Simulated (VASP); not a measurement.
# Dy3GaS2 (P-3m1) in VASP: relaxation of cell and atoms with PBE

Aim: the relaxation of cell and atoms of Dy3GaS2 with PBE.

Program: VASP 6.6.1. These are calculated values, not measurements. Logs are shortened: lines on timing, memory, paths and dates and some standing lists are left out, and cuts for length are marked.

## (1) The cell of the first run

The structure is trigonal, space group P-3m1 (No. 164). Conventional cell: a = 4.317 Å, b = 4.317 Å, c = 7.580 Å, α = 90.00°, β = 90.00°, γ = 120.00°. Dy (site symmetry 3m) has 4 S at 2.51 to 2.54 Å and 6 Dy at 2.74 to 3.37 Å within 3.4 Å. Dy (site symmetry -3m) has 6 Dy at 2.74 Å and 6 S at 2.86 Å within 3.6 Å. Within 4.5 Å of Ga (site symmetry -3m) lie 6 S at 3.45 Å and 8 Dy at 3.64 to 3.79 Å and 6 Ga at 4.32 Å. S (site symmetry 3m) has 7 Dy at 2.51 to 2.86 Å within 3.3 Å.

The cell was generated, and may not be a known phase.

## (2) Relaxation of cell and atoms, PBE

Contents of INCAR:

```
SYSTEM = Dy3GaS2
PREC = Accurate ; ENCUT = 500
EDIFF = 1E-7 ; ISMEAR = 0
SIGMA = 0.2 ; LREAL = .False.
LASPH = .True. ; NELM = 200
ALGO = Normal ; ISIF = 3
LWAVE = .False. ; LCHARG = .False.
GGA = PE ; IBRION = 2
NSW = 36 ; EDIFFG = -0.08
GGA_COMPAT = .False. ; NELMIN = 4
LMAXMIX = 6
```

Contents of KPOINTS:

```
regular mesh
0
Gamma
  4 4 2
  0 0 0
```

Contents of POSCAR:

```
Dy3GaS2
1.0
    4.3165720200      0.0000000000      0.0000000000
   -2.1582860100      3.7382610300      0.0000000000
    0.0000000000      0.0000000000      7.5798684800
Dy Ga S
3 1 2
Direct
    0.6666666700      0.3333333300      0.8504758500
    0.3333333300      0.6666666700      0.1495241500
    0.0000000000      0.0000000000      0.0000000000
    0.0000000000      0.0000000000      0.5000000000
    0.6666666700      0.3333333300      0.1857560900
    0.3333333300      0.6666666700      0.8142439100
```

Potentials or basis: VASP PAW PBE potentials, release 64 (Dy_3, Ga_d, S), 4f in core.

Command:

```
cat potpaw_PBE.64/Dy_3/POTCAR potpaw_PBE.64/Ga_d/POTCAR potpaw_PBE.64/S/POTCAR > POTCAR
mpirun -np 1 vasp_std > vasp.out
```

OUTCAR:

```text
SYSTEM = Dy3GaS2
   PREC = Accurate
   ENCUT = 500
   EDIFF = 1E-7
   ISMEAR = 0
   LREAL = .False.
   LASPH = .True.
   NELM = 200
   ISIF = 3
   GGA = PE
   IBRION = 2
   NSW = 36
   EDIFFG = -0.08
   NELMIN = 4

 ion  position               nearest neighbor table
   1  0.667  0.333  0.850-   6 2.51   6 2.51   6 2.51   5 2.54   3 2.74   3 2.74   3 2.74   2 3.37
                             2 3.37   2 3.37
   2  0.333  0.667  0.150-   5 2.51   5 2.51   5 2.51   6 2.54   3 2.74   3 2.74   3 2.74   1 3.37
                             1 3.37   1 3.37
   3  0.000  0.000  0.000-   1 2.74   2 2.74   1 2.74   2 2.74   1 2.74   2 2.74   5 2.86   6 2.86
                             5 2.86   6 2.86   6 2.86   5 2.86
   4  0.000  0.000  0.500-
   5  0.667  0.333  0.186-   2 2.51   2 2.51   2 2.51   1 2.54   3 2.86   3 2.86   3 2.86
   6  0.333  0.667  0.814-   1 2.51   1 2.51   1 2.51   2 2.54   3 2.86   3 2.86   3 2.86

  LATTYP: Found a hexagonal cell.
 ALAT       =     4.3165720200
 C/A-ratio  =     1.7559925897

  Lattice vectors:

 A1 = (   4.3165720200,   0.0000000000,   0.0000000000)
 A2 = (  -2.1582860100,   3.7382610300,   0.0000000000)
 A3 = (   0.0000000000,   0.0000000000,   7.5798684800)

Analysis of symmetry for initial positions (statically):
=====================================================================
 Subroutine PRICEL returns:
 Original cell was already a primitive cell.

 Routine SETGRP: Setting up the symmetry group for a
 hexagonal supercell.

 Subroutine GETGRP returns: Found 12 space group operations
 (whereof 12 operations were pure point group operations)
 out of a pool of 24 trial point group operations.

The static configuration has the point symmetry D_3d.

Analysis of symmetry for dynamics (positions and initial velocities):
=====================================================================
 Subroutine PRICEL returns:
 Original cell was already a primitive cell.

 Routine SETGRP: Setting up the symmetry group for a
 hexagonal supercell.

 Subroutine GETGRP returns: Found 12 space group operations
 (whereof 12 operations were pure point group operations)
 out of a pool of 24 trial point group operations.

The dynamic configuration has the point symmetry D_3d.

 Subroutine INISYM returns: Found 12 space group operations
 (whereof 12 operations are pure point group operations),
 and found     1 'primitive' translations

----------------------------------------------------------------------------------------

                                     Primitive cell

  volume of cell :     122.3123

  direct lattice vectors                    reciprocal lattice vectors
     4.316572020  0.000000000  0.000000000     0.231665311  0.133752030  0.000000000
    -2.158286010  3.738261030  0.000000000     0.000000000  0.267504059  0.000000000
     0.000000000  0.000000000  7.579868480     0.000000000  0.000000000  0.131928410

  length of vectors
     4.316572020  4.316572023  7.579868480     0.267504059  0.267504059  0.131928410

  position of ions in fractional coordinates (direct lattice)
     0.666666670  0.333333330  0.850475850
     0.333333330  0.666666670  0.149524150
     0.000000000  0.000000000  0.000000000
     0.000000000  0.000000000  0.500000000
     0.666666670  0.333333330  0.185756090
     0.333333330  0.666666670  0.814243910

  ion indices of the primitive-cell ions
   primitive index   ion index
                 1           1
                 2           2
                 3           3
                 4           4
                 5           5
                 6           6

----------------------------------------------------------------------------------------

 KPOINTS: regular mesh

Automatic generation of k-mesh.
 Grid dimensions read from file:
 generate k-points for:    4    4    2

 Generating k-lattice:

  Cartesian coordinates                     Fractional coordinates (reciprocal lattice)
     0.057916328  0.033438007  0.000000000     0.250000000  0.000000000  0.000000000
     0.000000000  0.066876015  0.000000000     0.000000000  0.250000000  0.000000000
     0.000000000  0.000000000  0.065964205     0.000000000  0.000000000  0.500000000

  Length of vectors
     0.066876015  0.066876015  0.065964205

  Shift w.r.t. Gamma in fractional coordinates (k-lattice)
     0.000000000  0.000000000  0.000000000

 Subroutine IBZKPT returns following result:
 ===========================================

 Found      8 irreducible k-points:

 Following reciprocal coordinates:
            Coordinates               Weight
  0.000000  0.000000  0.000000      1.000000
  0.250000  0.000000  0.000000      6.000000
  0.500000  0.000000  0.000000      3.000000
  0.250000  0.250000  0.000000      6.000000
  0.000000  0.000000  0.500000      1.000000
  0.250000  0.000000  0.500000      6.000000
  0.500000  0.000000  0.500000      3.000000
  0.250000  0.250000  0.500000      6.000000
   k-points           NKPTS =      8   k-points in BZ     NKDIM =      8   number of bands    NBANDS=     31
   number of dos      NEDOS =    301   number of ions     NIONS =      6
   total plane-waves  NPLWV =  57344
   dimension x,y,z NGX =    32 NGY =   32 NGZ =   56
   dimension x,y,z NGXF=    64 NGYF=   64 NGZF=  112
   ions per type =               3   1   2
   NGX,Y,Z   is equivalent  to a cutoff of  12.32, 12.32, 12.28 a.u.
   NGXF,Y,Z  is equivalent  to a cutoff of  24.65, 24.65, 24.56 a.u.
 SYSTEM =  Dy3GaS2
   PREC   = accura    normal or accurate (medium, high low for compatibility)
   ISTART =      0    job   : 0-new  1-cont  2-samecut
   ICHARG =      2    charge: 1-file 2-atom 10-const
   ISPIN  =      1    spin polarized calculation?
   LNONCOLLINEAR =      F non collinear calculations
   LSORBIT =      F    spin-orbit coupling
   LASPH  =      T    aspherical Exc in radial PAW
   ENCUT  =  500.0 eV  36.75 Ry    6.06 a.u.   7.87  7.87 13.82*2*pi/ulx,y,z
   NELM   =    200;   NELMIN=  4; NELMDL= -5     # of ELM steps
   EDIFF  = 0.1E-06   stopping-criterion for ELM
   LREAL  =      F    real-space projection
   EDIFFG = -.8E-01   stopping-criterion for IOM
   NSW    =     36    number of steps for IOM
   IBRION =      2    ionic relax: 0-MD 1-quasi-New 2-CG
   NFREE  =      1    steps in history (QN), initial steepest desc. (CG)
   ISIF   =      3    stress and relaxation
   ISYM   =      2    0-nonsym 1-usesym 2-fastsym
   POTIM  = 0.5000    time-step for ionic-motion
   TEBEG  =    0.0;   TEEND  =   0.0 temperature during run
   PSTRESS=    0.0 pullay stress
   NELECT =      52.0000    total number of electrons
   NUPDOWN=      -1.0000    fix difference up-down
   EMIN   =  10.00;   EMAX   =-10.00  energy-range for DOS
   EFERMI =   0.00;   METHOD = LEGACY
   ISMEAR =     0;   SIGMA  =   0.20  broadening in eV -4-tet -1-fermi 0-gaus
   EFERMI_NEDOS =   21; number of points for ismear=-14 and -15
   IALGO  =     38    algorithm
   IMIX   =      4    mixing-type and parameters
     AMIX     =   0.40;   BMIX     =  1.00
     AMIX_MAG =   1.60;   BMIX_MAG =  1.00
  volume/ion in A,a.u.               =      20.39       137.57
  Fermi-wavevector in a.u.,A,eV,Ry     =   1.230984  2.326223 20.617212  1.515322
  Thomas-Fermi vector in A             =   2.365812
   LORBIT       =      0    0 simple, 1 ext, 2 COOP (PROOUT), +10 PAW based schemes
   GGA     = PE    functional components
   LHFCALC =     F    Hartree Fock is set to
   AEXX    =    0.0000 exact exchange contribution
   IVDW    =     0    specifies the selected vdW correction
   LEPSILON=     F    determine dielectric tensor
   LRPA    =     F    only Hartree local field effects (RPA)
 conjugate gradient relaxation of ions
 non-spin polarized calculation
 Gauss-broadening in eV      SIGMA  =   0.20
  energy-cutoff  :      500.00
  volume of cell :      122.31
 maximum number of plane-waves:      3124
 NGX is ok and might be reduce to    32
   NGX = 15   NGY = 15   NGZ = 27

--------------------------------------- Ionic step        1  -------------------------------------------

 number of electron      52.0000005 magnetization

 Free energy of the ion-electron system (eV)
  ---------------------------------------------------
  ext. energy  EPLUGINS =         0.00000000
  ---------------------------------------------------
  free energy    TOTEN  =       -23.89918699 eV

  energy without entropy =      -23.74785846  energy(sigma->0) =      -23.82352272

------------------------ aborting loop because EDIFF is reached ----------------------------------------

  FORCE on cell =-STRESS in cart. coord.  units (eV):
  Direction    XX          YY          ZZ          XY          YZ          ZX
  --------------------------------------------------------------------------------------
  -------------------------------------------------------------------------------------
  Total       26.9407401     26.9407402     11.3677058      0.0000000      0.0000000      0.0000000
  in kB      352.8985064    352.8985070    148.9063179      0.0000000      0.0000000      0.0000000
  external PRESSURE =     284.9011104 kB  Pullay stress =       0.0000000 kB
[... 101 lines left out ...]
  FREE ENERGIE OF THE ION-ELECTRON SYSTEM (eV)
  ---------------------------------------------------
  free  energy   TOTEN  =       -27.6122078830 eV

  energy  without entropy=      -27.4729077433  energy(sigma->0) =      -27.54255781

 E-fermi :   4.0480     XC(G=0):  -9.5655

 val. band max:        4.0255162523   @ k =   0.2500   0.2500   0.5000
 cond. band min:       4.0638941046   @ k =   0.5000   0.0000   0.0000
 fundamental gap:      0.0383778524
 Fermi energy:         4.0479963410

 k-point     1 :       0.0000    0.0000    0.0000
  band No.  band energies     occupation
      1     -19.9734      2.00000
      2     -19.9734      2.00000
      3     -19.7619      2.00000
      4     -19.7039      2.00000
      5     -19.6894      2.00000
      6     -19.6894      2.00000
[... 261 lines left out ...]
     30       5.6057      0.00000
     31       5.8422      0.00000

 E-fermi :   4.5684     XC(G=0):  -9.9889

 val. band max:        4.5374453528   @ k =   0.2500   0.0000   0.0000
 cond. band min:       4.6170333956   @ k =   0.0000   0.0000   0.0000
 fundamental gap:      0.0795880427
 Fermi energy:         4.5684461872

 k-point     1 :       0.0000    0.0000    0.0000
  band No.  band energies     occupation
      1     -19.4117      2.00000
      2     -19.4117      2.00000
      3     -19.3312      2.00000
      4     -19.2288      2.00000
      5     -19.2097      2.00000
      6     -19.2097      2.00000
[... 261 lines left out ...]
     30       6.2168      0.00000
     31       6.5859      0.00000

[... ionic steps 4 to 24 ...]

--------------------------------------- Ionic step       25  -------------------------------------------

 number of electron      51.9999975 magnetization

------------------------ aborting loop because EDIFF is reached ----------------------------------------

  FORCE on cell =-STRESS in cart. coord.  units (eV):
  Direction    XX          YY          ZZ          XY          YZ          ZX
  --------------------------------------------------------------------------------------
  -------------------------------------------------------------------------------------
  Total       -0.6307178     -0.6307178      0.7884495     -0.0000000      0.0000000      0.0000000
  in kB       -7.7398666     -7.7398666      9.6754747     -0.0000000      0.0000000      0.0000000
  external PRESSURE =      -1.9347528 kB  Pullay stress =       0.0000000 kB
[... 65 lines left out ...]
  energy  without entropy=      -31.5403179449  energy(sigma->0) =      -31.56262790

--------------------------------------- Ionic step       27  -------------------------------------------

 number of electron      51.9999968 magnetization

 Free energy of the ion-electron system (eV)
  ---------------------------------------------------
  ext. energy  EPLUGINS =         0.00000000
  ---------------------------------------------------
  free energy    TOTEN  =       -31.60335222 eV

  energy without entropy =      -31.55763977  energy(sigma->0) =      -31.58049600

 E-fermi :   5.5696     XC(G=0): -10.7270

 val. band max:        5.5377639528   @ k =   0.2500   0.0000   0.0000
 cond. band min:       5.7111815157   @ k =   0.2500   0.2500   0.0000
 fundamental gap:      0.1734175629
 Fermi energy:         5.5695941088

 k-point     1 :       0.0000    0.0000    0.0000
  band No.  band energies     occupation
      1     -18.2937      2.00000
      2     -18.2937      2.00000
      3     -18.2899      2.00000
      4     -18.2293      2.00000
      5     -18.2248      2.00000
      6     -18.2248      2.00000
[... 294 lines left out ...]
  FREE ENERGIE OF THE ION-ELECTRON SYSTEM (eV)
  ---------------------------------------------------
  free  energy   TOTEN  =       -31.6033522237 eV

  energy  without entropy=      -31.5576397694  energy(sigma->0) =      -31.58049600

 reached required accuracy - stopping structural energy minimisation
```

Wall time 7.8 min (1 thread of AMD EPYC 9R45 (Zen 5), shared host); peak memory 0.23 GiB.

What came out:

```
Free energy                           : -31.6034 eV
Relaxed volume                        : 21.58 Å³/atom
Relaxed cell                          : a = 5.172 Å, b = 5.172 Å, c = 5.589 Å, α = 90.00°, β = 90.00°, γ = 120.00°
Space group after relaxing (to 0.1 Å) : P-3m1 (No. 164)
Energy gained by relaxing             : 1284.0 meV/atom
Ionic steps                           : 27
Pressure after relaxing               : 0.2 GPa
Largest force after relaxing          : 0.008 eV/Å
Band gap on the k mesh                : zero (bands 26 and 27 overlap by 0.42 eV)
```

Forces on the atoms (eV/Å):
```
Dy   0.000  0.000  0.008
Dy   0.000  0.000 -0.008
Dy   0.000  0.000  0.000
Ga   0.000  0.000  0.000
S    0.000  0.000  0.002
S    0.000  0.000 -0.002
```

Step by step:
| step | energy change (eV) | largest force (eV/Å) | pressure (GPa) | volume (Å³) |
| --- | --- | --- | --- | --- |
| 1 | 0.0000 | 4.5625 | 28.49 | 122.31 |
| 2 | -2.7702 | 1.2414 | -7.54 | 197.59 |
| 3 | -3.7130 | 1.4743 | -1.84 | 163.93 |
| 4 | -4.1564 | 1.4939 | -2.01 | 160.07 |
| 5 | -5.2542 | 2.1633 | -0.98 | 147.86 |
| 6 | -3.3419 | 10.7795 | 23.15 | 120.54 |
| 7 | -5.2290 | 3.7118 | 2.80 | 140.28 |
| 8 | -5.0542 | 5.9096 | 8.83 | 131.76 |
| 9 | -5.2130 | 4.9033 | 6.04 | 135.16 |
| 10 | -5.3113 | 4.8243 | 5.96 | 134.84 |
| 11 | -5.5872 | 4.6135 | 5.74 | 133.87 |
| 12 | -6.0646 | 4.2433 | 5.59 | 131.84 |
| 13 | -6.7095 | 3.6572 | 6.52 | 127.48 |
| 14 | -4.2202 | 0.6435 | 24.38 | 117.48 |
| 15 | -6.4339 | 4.3195 | 8.61 | 126.15 |
| 16 | -6.1776 | 3.2345 | 13.25 | 121.97 |
| 17 | -6.4240 | 4.0711 | 10.12 | 124.44 |
| 18 | -7.1880 | 2.0574 | 5.21 | 127.04 |
| 19 | -7.5715 | 0.6226 | 1.46 | 129.95 |
| 20 | -7.5264 | 0.7666 | -2.52 | 135.87 |
| 21 | -7.6395 | 0.3103 | -1.13 | 133.08 |
| 22 | -7.6469 | 0.1047 | -0.53 | 132.19 |
| 23 | -7.6469 | 0.1437 | -0.63 | 132.35 |
| 24 | -7.6638 | 0.1184 | -0.55 | 131.91 |
| 25 | -7.6966 | 0.0529 | -0.19 | 130.56 |
| 26 | -7.6858 | 0.0396 | 0.98 | 127.82 |
| 27 | -7.7042 | 0.0082 | 0.21 | 129.46 |

Final structure:
```
Dy Ga S
1.0
     5.17172    0.00000    0.00000
    -2.58586    4.47884    0.00000
     0.00000    0.00000    5.58917
Dy Ga S
3 1 2
Direct
  0.66667 0.33333 0.64744
  0.33333 0.66667 0.35256
  0.00000 0.00000 0.00000
  0.00000 0.00000 0.50000
  0.66667 0.33333 0.13209
  0.33333 0.66667 0.86791
```

Caveat: the k points lie up to 0.56 Å⁻¹ apart in the final cell; a cell axis changed by over 15 % at a fixed basis, so the end point is rough; spin-orbit coupling is left out, which moves the levels of the heavy elements; the 4f electrons are frozen in the core, so they carry no moment and show no levels; the run has no spin polarisation. Spin polarisation is off, so any magnetic state and its effect on volume and gap are missing.

The gap in the log of VASP goes by the Fermi energy; the results here count the filled bands.